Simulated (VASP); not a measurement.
# Si (a cell with a defect) in VASP: single point with PBE

Aim: the single point of Si (a cell with a defect) with PBE.

Program: VASP 6.6.1. These are calculated values, not measurements. Logs are shortened: lines on timing, memory, paths and dates and some standing lists are left out, and cuts for length are marked.

### Step 1. The cell of the first run

The cell holds a defect, 63 atoms: a = 10.860 Å, b = 10.860 Å, c = 10.860 Å, α = 90.00°, β = 90.00°, γ = 90.00°.

### Step 2. Single point, PBE, collinear spin

Input file INCAR:

```
SYSTEM = Si
ALGO     = Normal         ! electronic algorithm
EDIFF    = 1E-7           ! SCF threshold, eV
ENCUT    = 520            ! plane-wave cutoff, eV
GGA      = PE             ! functional
ISIF     = 2              ! what is computed and relaxed
ISMEAR   = 0              ! smearing method
ISPIN    = 2              ! spin polarisation
LASPH    = .TRUE.         ! aspherical terms in the spheres
LCHARG   = .FALSE.        ! write CHGCAR
LORBIT   = 11             ! projections on sites
LREAL    = Auto         
LWAVE    = .FALSE.        ! write WAVECAR
MAGMOM   = 0 0 0 0 0 0 0 0 0 0 0.16 0 0 0 0 0 0 0 0 0 0 0 0 0 0 0 0 0 0.16 0 0 0 0 0 0 0 0 0 0 0 0 0 0 0 0 0 0 0 0 0 0 0 0 0 0 0 0 0 0.16 0.16 0 0 0 ! initial moments
NBANDS   = 167            ! bands
NELECT   = 253.0        
NELM     = 150            ! most SCF steps
PREC     = Accurate       ! precision mode
SIGMA    = 0.02           ! smearing width, eV
```

Input file KPOINTS:

```
k-points
0
G
  1 1 1
  0 0 0
```

Input file POSCAR:

```
Si
1.0
   10.8600000000      0.0000000000      0.0000000000
    0.0000000000     10.8600000000      0.0000000000
    0.0000000000      0.0000000000     10.8600000000
Si
63
Direct
    0.4999714549     -0.0012849908     -0.0009474217
    0.6246627993      0.1249058932      0.1249495396
    0.7500410681      0.2498558932     -0.0005109576
    0.8763398711      0.3760609576      0.1238095764
    0.7488858195     -0.0013608656      0.2512658379
    0.8749080110      0.1246503683      0.3752457643
    0.0000482505     -0.0001965009     -0.0004155617
    0.1263448435      0.1260857274      0.1238336096
    0.2516402394      0.2531309392     -0.0014899632
    0.3790603131      0.3826571823      0.1172570902
    0.5002377532      0.5133611418     -0.0134068140
    0.6241389503      0.6250093923      0.1238953039
    0.7489408840      0.7497386740     -0.0009571823
    0.8751409761      0.8743519337      0.1250038674
    0.2505970534     -0.0002458564      0.2500838858
    0.3767409761      0.1228591160      0.3770179558
    0.4984823204      0.2517496317      0.2481222836
    0.6245993554      0.3749281768      0.3750224678
    0.7500499079      0.5003235727      0.2500711786
    0.8731784530      0.6264723757      0.3769862799
    0.4961543278     -0.0079981584      0.5079395028
    0.6235880295      0.1216131676      0.6265721915
    0.7488809392      0.2486383057      0.5012473297
    0.8751278085      0.3748915285      0.6255488950
    0.7422311234     -0.0080234807      0.7539686004
    0.8731216390      0.1228627072      0.8733914365
    0.0033736648      0.5013939227     -0.0014935543
    0.1329960405      0.6288085635      0.1171651934
    0.2636115101      0.7500621547     -0.0135206262
    0.3752624309      0.8738581031      0.1238709945
    0.0003085635      0.2500526703      0.2498372928
    0.1262943831      0.3761110497      0.3738012891
    0.2516564457      0.5014007366      0.2467833333
    0.3750359116      0.6248001842      0.3750362799
    0.5001844383      0.7499362799      0.2500673112
    0.6235551565      0.8733597606      0.3782959484
   -0.0011127072     -0.0013663904      0.5012769797
    0.1252189687      0.1248907919      0.6254942910
    0.2505976059      0.2498500000      0.5000488029
    0.3752440147      0.3760067219      0.6260148250
    0.4999781768      0.5008731123      0.5012218232
    0.6115755985      0.6247865562      0.6386089319
    0.7422985267      0.7459387661      0.5078127993
    0.8718568140      0.8733134438      0.6265618785
    0.2511175875     -0.0012944751      0.7501856354
    0.3750393186      0.1249090239      0.8751209945
    0.5001787293      0.2498543278      0.7499551565
    0.6240853591      0.3760601289      0.8748894107
    0.7489561694      0.5008637201      0.7501758748
    0.8751335175      0.6247966851      0.8751294659
    0.0020829650      0.7481795580      0.2480889503
    0.1251594843      0.8743590239      0.3750267956
    0.0000683241      0.5003482505      0.5001553407
    0.1262910681      0.6250101289      0.6260574586
    0.2511123389      0.7497323204      0.5012227440
    0.3750235727      0.8612095764      0.6387075506
    0.0020402394      0.2517387661      0.7516674954
    0.1328927256      0.3826524862      0.8711003683
    0.2636066298      0.5133195212      0.7499258748
    0.4375809392      0.6874686924      0.8125700737
    0.6114664825      0.8612500921      0.8751569061
    0.0000843462      0.7499354512      0.7499779006
    0.1262363720      0.8739160221      0.8748915285
```

Potentials or basis: VASP PAW PBE potentials, release 64 (Si).

On the command line:

```bash
$ cat potpaw_PBE.64/Si/POTCAR > POTCAR
$ mpirun -np 1 vasp_gam > vasp.out
```

OUTCAR:

```text
SYSTEM = Si
   EDIFF = 1E-7
   ENCUT = 520
   GGA = PE
   ISIF = 2
   ISMEAR = 0
   ISPIN = 2
   LASPH = .TRUE.
   LORBIT = 11
   LREAL = Auto
   NELECT = 253.0
   NELM = 150
   PREC = Accurate

 ion  position               nearest neighbor table
   1  0.500  0.999  0.999-  61 2.35  30 2.35  46 2.35   2 2.36
   2  0.625  0.125  0.125-   3 2.36  17 2.36   1 2.36   5 2.36
   3  0.750  0.250  0.999-   2 2.36  26 2.36  48 2.36   4 2.36
   4  0.876  0.376  0.124-  31 2.36  19 2.36   3 2.36  27 2.37
   5  0.749  0.999  0.251-   6 2.36  14 2.36   2 2.36  36 2.37
   6  0.875  0.125  0.375-   5 2.36  23 2.36  37 2.36  31 2.36
[... 51 lines left out ...]
  58  0.133  0.383  0.871-  27 2.36   9 2.36  57 2.39  59 2.40
  59  0.264  0.513  0.750-  40 2.35  54 2.35  58 2.40  60 2.76
  60  0.438  0.687  0.813-  56 2.75  61 2.75  29 2.76  42 2.76  59 2.76  11 2.76
  61  0.611  0.861  0.875-   1 2.35  13 2.35  25 2.40  60 2.75
  62  0.000  0.750  0.750-  63 2.35  54 2.35  44 2.35  50 2.35
  63  0.126  0.874  0.875-  29 2.35  45 2.35  62 2.35   7 2.36

  LATTYP: Found a simple cubic cell.
 ALAT       =    10.8600000000

  Lattice vectors:

 A1 = (  10.8600000000,   0.0000000000,   0.0000000000)
 A2 = (   0.0000000000,  10.8600000000,   0.0000000000)
 A3 = (   0.0000000000,   0.0000000000,  10.8600000000)

Analysis of symmetry for initial positions (statically):
=====================================================================
 Subroutine PRICEL returns:
 Original cell was already a primitive cell.

 Routine SETGRP: Setting up the symmetry group for a
 simple cubic supercell.

 Subroutine GETGRP returns: Found  1 space group operations
 (whereof  1 operations were pure point group operations)
 out of a pool of 48 trial point group operations.

The static configuration has the point symmetry C_1 .

Analysis of symmetry for dynamics (positions and initial velocities):
=====================================================================
 Subroutine PRICEL returns:
 Original cell was already a primitive cell.

 Routine SETGRP: Setting up the symmetry group for a
 simple cubic supercell.

 Subroutine GETGRP returns: Found  1 space group operations
 (whereof  1 operations were pure point group operations)
 out of a pool of 48 trial point group operations.

The dynamic configuration has the point symmetry C_1 .

Analysis of structural, dynamic, and magnetic symmetry:
=====================================================================
 Subroutine PRICEL returns:
 Original cell was already a primitive cell.

 Routine SETGRP: Setting up the symmetry group for a
 simple cubic supercell.

 Subroutine GETGRP returns: Found  1 space group operations
 (whereof  1 operations were pure point group operations)
 out of a pool of 48 trial point group operations.

The overall configuration has the point symmetry C_1 .

 Subroutine INISYM returns: Found  1 space group operations
 (whereof  1 operations are pure point group operations),
 and found     1 'primitive' translations

----------------------------------------------------------------------------------------

                                     Primitive cell

  volume of cell :    1280.8241

  direct lattice vectors                    reciprocal lattice vectors
    10.860000000  0.000000000  0.000000000     0.092081031  0.000000000  0.000000000
     0.000000000 10.860000000  0.000000000     0.000000000  0.092081031  0.000000000
     0.000000000  0.000000000 10.860000000     0.000000000  0.000000000  0.092081031

  length of vectors
    10.860000000 10.860000000 10.860000000     0.092081031  0.092081031  0.092081031

  position of ions in fractional coordinates (direct lattice)
[... 180 lines left out ...]
   NSW    =      0    number of steps for IOM
   IBRION =     -1    ionic relax: 0-MD 1-quasi-New 2-CG
   NFREE  =      0    steps in history (QN), initial steepest desc. (CG)
   ISIF   =      2    stress and relaxation
   ISYM   =      2    0-nonsym 1-usesym 2-fastsym
   POTIM  = 0.5000    time-step for ionic-motion
   TEBEG  =    0.0;   TEEND  =   0.0 temperature during run
   PSTRESS=    0.0 pullay stress
   NELECT =     253.0000    total number of electrons
   NUPDOWN=      -1.0000    fix difference up-down
   EMIN   =  10.00;   EMAX   =-10.00  energy-range for DOS
   EFERMI =   0.00;   METHOD = LEGACY
   ISMEAR =     0;   SIGMA  =   0.02  broadening in eV -4-tet -1-fermi 0-gaus
   EFERMI_NEDOS =   21; number of points for ismear=-14 and -15
   IALGO  =     38    algorithm
   IMIX   =      4    mixing-type and parameters
     AMIX     =   0.40;   BMIX     =  1.00
     AMIX_MAG =   1.60;   BMIX_MAG =  1.00
  volume/ion in A,a.u.               =      20.33       137.20
  Fermi-wavevector in a.u.,A,eV,Ry     =   0.953422  1.801706 12.367880  0.909014
  Thomas-Fermi vector in A             =   2.082076
   LORBIT       =     11    0 simple, 1 ext, 2 COOP (PROOUT), +10 PAW based schemes
   GGA     = PE    functional components
   LHFCALC =     F    Hartree Fock is set to
   AEXX    =    0.0000 exact exchange contribution
   IVDW    =     0    specifies the selected vdW correction
   LEPSILON=     F    determine dielectric tensor
   LRPA    =     F    only Hartree local field effects (RPA)
 spin polarized calculation
 Gauss-broadening in eV      SIGMA  =   0.02
  energy-cutoff  :      520.00
  volume of cell :     1280.82
 maximum number of plane-waves:     17229
 NGX is ok and might be reduce to    84

 number of electron     252.9999990 magnetization       1.0000001

 Free energy of the ion-electron system (eV)
  ---------------------------------------------------
  ext. energy  EPLUGINS =         0.00000000
  ---------------------------------------------------
  free energy    TOTEN  =      -325.44511222 eV

  energy without entropy =     -325.43383204  energy(sigma->0) =     -325.43947213

 E-fermi :   6.2597     XC(G=0):  -9.3618

 val. band max:        6.2593139168   @ k =   0.0000   0.0000   0.0000
 cond. band min:       6.2600290230   @ k =   0.0000   0.0000   0.0000
 fundamental gap:      0.0007151062
 Fermi energy:         6.2596714701

 spin component 1

 k-point     1 :       0.0000    0.0000    0.0000
  band No.  band energies     occupation
      1      -6.1752      1.00000
      2      -5.1279      1.00000
      3      -5.1278      1.00000
      4      -5.1140      1.00000
      5      -5.1136      1.00000
      6      -5.0789      1.00000
[... 130 lines left out ...]
    137       6.8804      0.00000
    138       6.9008      0.00000
 Fermi energy:         6.2596714701

 spin component 2

 k-point     1 :       0.0000    0.0000    0.0000
  band No.  band energies     occupation
      1      -6.1623      1.00000
      2      -5.1160      1.00000
      3      -5.1159      1.00000
      4      -5.0988      1.00000
      5      -5.0987      1.00000
      6      -5.0711      1.00000
[... 130 lines left out ...]
    137       6.8920      0.00000
    138       6.9104      0.00000
 [bands above 138 left out]

------------------------ aborting loop because EDIFF is reached ----------------------------------------

  FORCE on cell =-STRESS in cart. coord.  units (eV):
  Direction    XX          YY          ZZ          XY          YZ          ZX
  --------------------------------------------------------------------------------------
  -------------------------------------------------------------------------------------
  Total       17.6536715     17.6504844     17.6221989     -6.7866395      6.7857284      6.7759652
  in kB       22.0829021     22.0789154     22.0435332     -8.4893783      8.4882387      8.4760259
  external PRESSURE =      22.0684502 kB  Pullay stress =       0.0000000 kB

 VOLUME and BASIS-vectors are now :
 -----------------------------------------------------------------------------
  energy-cutoff  :      520.00
  volume of cell :     1280.82
      direct lattice vectors                 reciprocal lattice vectors
    10.860000000  0.000000000  0.000000000     0.092081031  0.000000000  0.000000000
     0.000000000 10.860000000  0.000000000     0.000000000  0.092081031  0.000000000
     0.000000000  0.000000000 10.860000000     0.000000000  0.000000000  0.092081031

 POSITION                                       TOTAL-FORCE (eV/Angst)
 -----------------------------------------------------------------------------------
      5.42969     10.84604     10.84971         0.067651      0.119806      0.075443
      6.78384      1.35648      1.35695        -0.023188      0.005833      0.040890
      8.14545      2.71344     10.85445         0.039072     -0.007335     -0.028287
      9.51705      4.08402      1.34457         0.041661     -0.072487      0.073447
      8.13290     10.84522      2.72875         0.075233      0.074449      0.042097
      9.50150      1.35370      4.07517        -0.029686     -0.026099      0.029396
[... 55 lines left out ...]
      0.00092      8.14430      8.14476         0.009190     -0.022956      0.017217
      1.37093      9.49073      9.50132        -0.123214      0.073995      0.070827
 -----------------------------------------------------------------------------------
    total drift:                                0.042531      0.007124     -0.019876

  FREE ENERGIE OF THE ION-ELECTRON SYSTEM (eV)
  ---------------------------------------------------
  free  energy   TOTEN  =      -325.4451122231 eV

  energy  without entropy=     -325.4338320360  energy(sigma->0) =     -325.43947213

 total charge

# of ion       s       p       d       tot
------------------------------------------
    1        0.742   0.961   0.000   1.702
    2        0.741   0.954   0.000   1.694
    3        0.741   0.954   0.000   1.694
    4        0.740   0.953   0.000   1.693
    5        0.740   0.953   0.000   1.693
    6        0.740   0.954   0.000   1.693
[... 55 lines left out ...]
   62        0.738   0.961   0.000   1.700
   63        0.742   0.961   0.000   1.702
--------------------------------------------------
tot         46.871  59.327   0.000 106.198

 magnetization (x)

# of ion       s       p       d       tot
------------------------------------------
    1        0.001   0.005   0.000   0.006
    2        0.000   0.007   0.000   0.007
    3        0.000   0.006   0.000   0.007
    4        0.000   0.003   0.000   0.003
    5        0.000   0.003   0.000   0.003
    6       -0.000   0.002   0.000   0.002
[... 55 lines left out ...]
   62       -0.000  -0.000   0.000  -0.001
   63        0.001   0.005   0.000   0.005
--------------------------------------------------
tot          0.055   0.352   0.000   0.406
```

It took 15 min on 1 thread of Intel Xeon 8481C, shared host; peak memory 1.5 GiB.

Results:

```yaml
Free_energy: -325.4451 eV
Largest_force: 0.547 eV/Å
Net_moment: 1.00 μB per cell
Site_moments: Si +0.01, +0.00, +0.03, -0.00, +0.04, -0.01 (each value once) μB
Valence_electrons_inside_the_program's_atomic_spheres: Si 1.70, 1.69, 1.68, 1.65, 1.45 (each value once)
```

Forces in eV/Å, atoms in the order of the input:
```
Si   0.068  0.120  0.075
Si  -0.023  0.006  0.041
Si   0.039 -0.007 -0.028
Si   0.042 -0.072  0.073
Si   0.075  0.074  0.042
Si  -0.030 -0.026  0.029
Si  -0.005  0.037 -0.030
Si  -0.074  0.043  0.074
Si   0.057  0.009 -0.057
Si  -0.236 -0.080  0.079
Si   0.126  0.372 -0.372
Si   0.074 -0.069  0.120
Si   0.119  0.068  0.075
Si   0.004 -0.024  0.040
Si   0.028  0.038  0.005
Si  -0.278 -0.010  0.011
Si   0.273  0.011 -0.012
Si  -0.024 -0.039 -0.005
Si   0.041  0.031  0.008
Si  -0.012 -0.276  0.012
Si   0.234  0.076 -0.079
Si  -0.056 -0.007  0.056
Si   0.075 -0.042 -0.075
Si   0.004 -0.038  0.024
Si   0.080  0.077 -0.233
Si  -0.011 -0.009  0.279
Si   0.008  0.057 -0.056
Si  -0.080 -0.238  0.082
Si   0.376  0.127 -0.376
Si  -0.071  0.075  0.122
Si   0.034  0.030 -0.032
Si  -0.073 -0.073 -0.042
Si   0.057  0.058 -0.009
Si   0.018  0.020  0.004
Si  -0.014 -0.022 -0.001
Si  -0.056 -0.057  0.007
Si  -0.043  0.075 -0.076
Si  -0.042  0.006  0.024
Si   0.027 -0.006 -0.039
Si  -0.069 -0.118 -0.073
Si   0.069 -0.076 -0.121
Si  -0.372 -0.129  0.370
Si   0.077  0.231 -0.077
Si  -0.007 -0.056  0.056
Si  -0.075  0.122 -0.070
Si   0.017 -0.004 -0.019
Si  -0.014 -0.001  0.018
Si   0.073 -0.121  0.069
Si   0.122 -0.076 -0.069
Si  -0.006  0.020 -0.020
Si   0.012  0.274 -0.012
Si  -0.041 -0.024 -0.005
Si  -0.004  0.030 -0.039
Si  -0.120 -0.070 -0.074
Si  -0.075  0.069 -0.121
Si  -0.133 -0.370  0.372
Si   0.011  0.010 -0.275
Si  -0.079 -0.080  0.235
Si   0.369  0.370 -0.127
Si  -0.003  0.002  0.002
Si  -0.371 -0.369  0.131
Si   0.009 -0.023  0.017
Si  -0.123  0.074  0.071
```

Levels at points of the mesh, in eV from the Fermi level:
Spin up:
| k point | band 124 | band 125 | band 126 | band 127 | band 128 | band 129 | band 130 | band 131 |
| --- | --- | --- | --- | --- | --- | --- | --- | --- |
| (0.00, 0.00, 0.00) | -1.02 | -0.77 | -0.08 | -0.08 | 0.08 | 0.11 | 0.11 | 0.22 |
Spin down:
| k point | band 122 | band 123 | band 124 | band 125 | band 126 | band 127 | band 128 | band 129 | band 130 | band 131 |
| --- | --- | --- | --- | --- | --- | --- | --- | --- | --- | --- |
| (0.00, 0.00, 0.00) | -1.34 | -0.98 | -0.98 | -0.75 | 0.00 | 0.00 | 0.11 | 0.13 | 0.13 | 0.22 |

Caveat: the k points lie up to 0.58 Å⁻¹ apart; the cell carries a net charge on a neutralising background, which shifts energy and pressure; the cell is charged against a uniform background, so pressure and absolute levels hang on convention.
